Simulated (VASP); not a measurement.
# GeSb2Te4 (F-43m) in VASP: notebook, part 2 of 2

VASP 6.6.1. Earlier steps stand in the parts before.

## (5) Relaxation of cell and atoms, PBE

The input, INCAR:

```
  PREC = Accurate
  ENCUT = 600
  EDIFF = 1E-6
  ISMEAR = 0
  SIGMA = 0.1
  LREAL = F
  LASPH = T
  NELM = 60
  ALGO = Normal
  ISIF = 3
  LWAVE = F
  LCHARG = F
  GGA = PE
  IBRION = 2
  NSW = 90
  EDIFFG = -0.04
```

The input, KPOINTS:

```
Automatic mesh
0
Gamma
  4 4 4
```

The input, POSCAR:

```
GeSb2Te4
1.0
    0.0000000000      5.0788292500      5.0788292500
    5.0788292500      0.0000000000      5.0788292500
    5.0788292500      5.0788292500      0.0000000000
Ge Sb Te
1 2 4
Direct
    0.2500000000      0.2500000000      0.2500000000
    0.5000000000      0.5000000000      0.5000000000
    0.0000000000      0.0000000000      0.0000000000
    0.3690918100      0.3690918100      0.3690918100
    0.3690918100      0.3690918100      0.8927245600
    0.3690918100      0.8927245600      0.3690918100
    0.8927245600      0.3690918100      0.3690918100
```

On the command line:

```
$ cat potpaw_PBE.64/Ge_d/POTCAR potpaw_PBE.64/Sb/POTCAR potpaw_PBE.64/Te/POTCAR > POTCAR
$ mpirun -np 1 vasp_std > vasp.out
```

Wall time 21 min (1 thread of Intel Xeon Platinum 8259CL at 2.50GHz (Skylake/Cascade Lake), shared host); peak memory 0.59 GiB.

It converged, with:

```yaml
Free_energy: -18.9080 eV
Relaxed_volume: 71.40 Å³/atom
Relaxed_cell: a = 8.908 Å, b = 8.908 Å, c = 8.908 Å, α = 60.00°, β = 60.00°, γ = 60.00°
Space_group_after_relaxing_to_0.1_Å: F-43m (No. 216)
Energy_gained_by_relaxing: 2277.1 meV/atom
Ionic_steps: 10
Pressure_after_relaxing: 0.0 GPa
Largest_force_after_relaxing: 0.008 eV/Å
Band_gap_on_the_k_mesh: zero (bands 24 and 25 overlap by 0.04 eV)
```

Forces on the atoms (eV/Å):
```
Ge   0.000  0.000  0.000
Sb   0.000  0.000  0.000
Sb   0.000  0.000  0.000
Te   0.005  0.005  0.005
Te  -0.005 -0.005  0.005
Te  -0.005  0.005 -0.005
Te   0.005 -0.005 -0.005
```

Step by step:
| step | energy change (eV) | largest force (eV/Å) | pressure (GPa) | volume (Å³) |
| --- | --- | --- | --- | --- |
| 1 | 0.0000 | 2.6494 | 38.32 | 262.01 |
| 2 | -13.2353 | 0.0222 | -2.08 | 769.15 |
| 3 | -15.8149 | 0.7533 | 0.60 | 484.52 |
| 4 | -15.8163 | 0.6291 | -0.31 | 517.14 |
| 5 | -15.8375 | 0.6851 | 0.06 | 502.31 |
| 6 | -15.8363 | 0.7076 | 0.23 | 496.46 |
| 7 | -15.9082 | 0.3863 | 0.04 | 499.90 |
| 8 | -15.9376 | 0.0062 | -0.13 | 504.24 |
| 9 | -15.9376 | 0.0215 | -0.12 | 504.06 |
| 10 | -15.9396 | 0.0082 | -0.01 | 499.78 |

Final structure:
```
Ge Sb Te
1.0
     0.00000    6.29867    6.29867
     6.29867    0.00000    6.29867
     6.29867    6.29867    0.00000
Ge Sb Te
1 2 4
Direct
  0.25000 0.25000 0.25000
  0.50000 0.50000 0.50000
  0.00000 0.00000 0.00000
  0.37074 0.37074 0.37074
  0.37074 0.37074 0.88778
  0.37074 0.88778 0.37074
  0.88778 0.37074 0.37074
```

Levels at points of the mesh, in eV from the Fermi level:
```tsv
k point	band 20	band 21	band 22	band 23	band 24	band 25	band 26	band 27	band 28
(0.00, 0.00, 0.00)	-0.76	0.04	0.04	0.04	0.05	0.05	0.05	0.74	0.74
(0.50, 0.00, 0.00)	-0.98	-0.32	-0.32	-0.07	0.04	0.09	0.09	0.85	1.53
(0.50, 0.50, 0.00)	-0.51	-0.45	-0.31	-0.18	-0.18	0.01	0.01	0.10	2.22
```

Caveat: the volume moved by over 15 % at a fixed basis, so the end points are rough; spin-orbit coupling is left out, which moves the levels of the heavy elements.

## (6) Relaxation of cell and atoms, PBE

This run uses another cell than the first one, of 72.76 Å³/atom.

The input, INCAR:

```
SYSTEM = GeSb2Te4
  PREC = Accurate
  ENCUT = 600
  EDIFF = 1E-6
  ISMEAR = 0
  SIGMA = 0.1
  LREAL = .False.
  LASPH = .True.
  NELM = 100
  ALGO = Normal
  ISIF = 3
  LWAVE = .False.
  LCHARG = .False.
  GGA = PE
  IBRION = 2
  NSW = 100
  EDIFFG = -0.01
```

The input, KPOINTS:

```
regular mesh
0
Gamma
  6 6 6
  0 0 0
```

The input, POSCAR:

```
GeSb2Te4
1.0
    0.0000000000      6.3384969409      6.3384969409
    6.3384969409      0.0000000000      6.3384969409
    6.3384969409      6.3384969409      0.0000000000
Ge Sb Te
1 2 4
Direct
    0.7500000000      0.7500000000      0.7500000000
    0.5000000000      0.5000000000      0.5000000000
    0.0000000000      0.0000000000      0.0000000000
    0.6292317159      0.1123048523      0.6292317159
    0.6292317159      0.6292317159      0.6292317159
    0.1123048523      0.6292317159      0.6292317159
    0.6292317159      0.6292317159      0.1123048523
```

Potentials or basis: VASP PAW PBE potentials, release 64 (Ge_d, Sb, Te).

On the command line:

```
$ cat potpaw_PBE.64/Ge_d/POTCAR potpaw_PBE.64/Sb/POTCAR potpaw_PBE.64/Te/POTCAR > POTCAR
$ mpirun -np 1 vasp_std > vasp.out
```

OUTCAR:

```text
SYSTEM = GeSb2Te4
   PREC = Accurate
   ENCUT = 600
   EDIFF = 1E-6
   ISMEAR = 0
   LREAL = .False.
   LASPH = .True.
   NELM = 100
   ISIF = 3
   GGA = PE
   IBRION = 2
   NSW = 100
   EDIFFG = -0.01

 ion  position               nearest neighbor table
   1  0.750  0.750  0.750-   4 2.65   6 2.65   7 2.65   5 2.65
   2  0.500  0.500  0.500-   5 2.84   4 2.84   6 2.84   7 2.84
   3  0.000  0.000  0.000-
   4  0.629  0.112  0.629-   1 2.65   2 2.84
   5  0.629  0.629  0.629-   1 2.65   2 2.84
   6  0.112  0.629  0.629-   1 2.65   2 2.84
   7  0.629  0.629  0.112-   1 2.65   2 2.84

  LATTYP: Found a face centered cubic cell.
 ALAT       =    12.6769938818

  Lattice vectors:

 A1 = (   0.0000000000,   6.3384969409,   6.3384969409)
 A2 = (   6.3384969409,   0.0000000000,   6.3384969409)
 A3 = (   6.3384969409,   6.3384969409,   0.0000000000)

Analysis of symmetry for initial positions (statically):
=====================================================================
 Subroutine PRICEL returns:
 Original cell was already a primitive cell.

 Routine SETGRP: Setting up the symmetry group for a
 face centered cubic supercell.

 Subroutine GETGRP returns: Found 24 space group operations
 (whereof 24 operations were pure point group operations)
 out of a pool of 48 trial point group operations.

The static configuration has the point symmetry T_d .

Analysis of symmetry for dynamics (positions and initial velocities):
=====================================================================
 Subroutine PRICEL returns:
 Original cell was already a primitive cell.

 Routine SETGRP: Setting up the symmetry group for a
 face centered cubic supercell.

 Subroutine GETGRP returns: Found 24 space group operations
 (whereof 24 operations were pure point group operations)
 out of a pool of 48 trial point group operations.

The dynamic configuration has the point symmetry T_d .

 Subroutine INISYM returns: Found 24 space group operations
[... 104 lines left out ...]
   ISIF   =      3    stress and relaxation
   ISYM   =      2    0-nonsym 1-usesym 2-fastsym
   POTIM  = 0.5000    time-step for ionic-motion
   TEBEG  =    0.0;   TEEND  =   0.0 temperature during run
   PSTRESS=    0.0 pullay stress
   NELECT =      48.0000    total number of electrons
   NUPDOWN=      -1.0000    fix difference up-down
   EMIN   =  10.00;   EMAX   =-10.00  energy-range for DOS
   EFERMI =   0.00;   METHOD = LEGACY
   ISMEAR =     0;   SIGMA  =   0.10  broadening in eV -4-tet -1-fermi 0-gaus
   EFERMI_NEDOS =   21; number of points for ismear=-14 and -15
   IALGO  =     38    algorithm
   IMIX   =      4    mixing-type and parameters
     AMIX     =   0.40;   BMIX     =  1.00
     AMIX_MAG =   1.60;   BMIX_MAG =  1.00
  volume/ion in A,a.u.               =      72.76       491.01
  Fermi-wavevector in a.u.,A,eV,Ry     =   0.745005  1.407855  7.551667  0.555032
  Thomas-Fermi vector in A             =   1.840490
   LORBIT       =      0    0 simple, 1 ext, 2 COOP (PROOUT), +10 PAW based schemes
   GGA     = PE    functional components
   LHFCALC =     F    Hartree Fock is set to
   AEXX    =    0.0000 exact exchange contribution
   IVDW    =     0    specifies the selected vdW correction
   LEPSILON=     F    determine dielectric tensor
   LRPA    =     F    only Hartree local field effects (RPA)
 conjugate gradient relaxation of ions
 non-spin polarized calculation
 Gauss-broadening in eV      SIGMA  =   0.10
  energy-cutoff  :      600.00
  volume of cell :      509.32
 maximum number of plane-waves:     17054
   NGX = 35   NGY = 35   NGZ = 35

--------------------------------------- Ionic step        1  -------------------------------------------

 number of electron      48.0000001 magnetization

 Free energy of the ion-electron system (eV)
  ---------------------------------------------------
  ext. energy  EPLUGINS =         0.00000000
  ---------------------------------------------------
  free energy    TOTEN  =       -18.92202531 eV

  energy without entropy =      -18.76936685  energy(sigma->0) =      -18.84569608

------------------------ aborting loop because EDIFF is reached ----------------------------------------

  FORCE on cell =-STRESS in cart. coord.  units (eV):
  Direction    XX          YY          ZZ          XY          YZ          ZX
  --------------------------------------------------------------------------------------
  -------------------------------------------------------------------------------------
  Total       -0.7813909     -0.7813909     -0.7813909     -0.0000000     -0.0000000      0.0000000
  in kB       -2.4580464     -2.4580464     -2.4580464     -0.0000000     -0.0000000      0.0000000
  external PRESSURE =      -2.4580464 kB  Pullay stress =       0.0000000 kB
[... 69 lines left out ...]
--------------------------------------- Ionic step        3  -------------------------------------------

 number of electron      47.9999990 magnetization

 Free energy of the ion-electron system (eV)
  ---------------------------------------------------
  ext. energy  EPLUGINS =         0.00000000
  ---------------------------------------------------
  free energy    TOTEN  =       -18.92937189 eV

  energy without entropy =      -18.78067129  energy(sigma->0) =      -18.85502159

 E-fermi :  -0.7107     XC(G=0):  -5.5860

 val. band max:       -0.7165161326   @ k =  -0.1667   0.1667   0.0000
 cond. band min:      -0.7062860161   @ k =  -0.1667   0.1667   0.0000
 fundamental gap:      0.0102301166
 Fermi energy:        -0.7107486687

 k-point     1 :       0.0000    0.0000    0.0000
  band No.  band energies     occupation
      1     -25.4539      2.00000
      2     -25.4539      2.00000
      3     -25.4539      2.00000
      4     -25.4325      2.00000
      5     -25.4325      2.00000
      6     -12.4325      2.00000
[... 519 lines left out ...]
  FREE ENERGIE OF THE ION-ELECTRON SYSTEM (eV)
  ---------------------------------------------------
  free  energy   TOTEN  =       -18.9293718855 eV

  energy  without entropy=      -18.7806712934  energy(sigma->0) =      -18.85502159

 reached required accuracy - stopping structural energy minimisation
```

CONTCAR:

```text
GeSb2Te4
   1.00000000000000
     0.0000000000000000    6.3000554026583302    6.3000554026583302
     6.3000554026583302   -0.0000000000000000    6.3000554026583302
     6.3000554026583302    6.3000554026583302    0.0000000000000000
  Ge              Sb              Te
     1     2     4
Direct
     0.7500000000000000    0.7500000000000000    0.7500000000000000
     0.5000000000000000    0.5000000000000000    0.5000000000000000
     0.0000000000000000    0.0000000000000000    0.0000000000000000
     0.6292275501104116    0.1123173496687581    0.6292275501104116
     0.6292275501104116    0.6292275501104116    0.6292275501104116
     0.1123173496687581    0.6292275501104116    0.6292275501104116
     0.6292275501104116    0.6292275501104116    0.1123173496687581

  0.00000000E+00  0.00000000E+00  0.00000000E+00
  0.00000000E+00  0.00000000E+00  0.00000000E+00
  0.00000000E+00  0.00000000E+00  0.00000000E+00
  0.00000000E+00  0.00000000E+00  0.00000000E+00
  0.00000000E+00  0.00000000E+00  0.00000000E+00
  0.00000000E+00  0.00000000E+00  0.00000000E+00
  0.00000000E+00  0.00000000E+00  0.00000000E+00
```

Wall time 19 min (1 thread of Intel Xeon Platinum 8259CL at 2.50GHz (Skylake/Cascade Lake), shared host); peak memory 1 GiB.

Results:

* Free energy: -18.9294 eV
* Relaxed volume: 71.44 Å³/atom
* Relaxed cell: a = 8.910 Å, b = 8.910 Å, c = 8.910 Å, α = 60.00°, β = 60.00°, γ = 60.00°
* Space group after relaxing (to 0.1 Å): F-43m (No. 216)
* Energy gained by relaxing: 1.0 meV/atom
* Ionic steps: 3
* Pressure after relaxing: 0.0 GPa
* Band gap on the k mesh: zero (bands 24 and 25 overlap by 0.05 eV)

Forces in eV/Å, atoms in the order of the input:
```
Ge   0.000  0.000  0.000
Sb   0.000  0.000  0.000
Sb   0.000  0.000  0.000
Te  -0.002  0.002 -0.002
Te   0.002  0.002  0.002
Te   0.002 -0.002 -0.002
Te  -0.002 -0.002  0.002
```

The path:
| step | energy change (eV) | largest force (eV/Å) | pressure (GPa) | volume (Å³) |
| --- | --- | --- | --- | --- |
| 1 | 0.0000 | 0.0017 | -0.25 | 509.32 |
| 2 | -0.0072 | 0.0021 | -0.03 | 501.13 |
| 3 | -0.0073 | 0.0027 | 0.02 | 500.11 |

Final structure:
```
Ge Sb Te
1.0
     0.00000    6.30006    6.30006
     6.30006    0.00000    6.30006
     6.30006    6.30006    0.00000
Ge Sb Te
1 2 4
Direct
  0.75000 0.75000 0.75000
  0.50000 0.50000 0.50000
  0.00000 0.00000 0.00000
  0.62923 0.11232 0.62923
  0.62923 0.62923 0.62923
  0.11232 0.62923 0.62923
  0.62923 0.62923 0.11232
```

Caveat: spin-orbit coupling is left out, which moves the levels of the heavy elements.

## (7) The runs side by side

| task | cell | k mesh | cutoff (eV) | gap on the mesh (eV) | pressure (GPa) | relaxed volume (Å³/atom) | largest force (eV/Å) |
| --- | --- | --- | --- | --- | --- | --- | --- |
| single point | a = 7.183 Å, angles 60.0°, 7 atoms, atomic positions A | 4 × 4 × 4 | 520 | none | 38.3 | - | 2.65 |
| single point | a = 8.964 Å, angles 60.0°, 7 atoms, atomic positions B | 4 × 4 × 4 | 520 | none | -0.2 | - | 0.01 |
| single point | a = 8.912 Å, angles 60.0°, 7 atoms, atomic positions B | 6 × 6 × 6 | 520 | none | 0.0 | - | - |
| relaxation of cell and atoms | relaxed from a = 7.183 Å, angles 60.0°, 7 atoms, atomic positions A | 4 × 4 × 4 | 600 | none | 0.0 | 71.40 | 0.01 |
| relaxation of cell and atoms | relaxed from a = 8.964 Å, angles 60.0°, 7 atoms, atomic positions B | 6 × 6 × 6 | 600 | none | 0.0 | 71.44 | - |

Alike in all rows: level PBE; potentials or basis VASP PAW PBE potentials, release 64 (Ge_d, Sb, Te); no spin polarisation; smearing gaussian 0.1 eV.

Caveats: spin-orbit coupling is left out, which moves the levels of the heavy elements; the cell stands under pressure (at least some runs); forces of over 1 eV/Å act on the atoms, so gaps and moduli don't describe the material at rest (at least some runs); the volume moved by over 15 % at a fixed basis, so the end points are rough (at least some runs).

Absolute energies hang on the potentials; compare differences alone.

The gap in the log of VASP goes by the Fermi energy; the results here count the filled bands.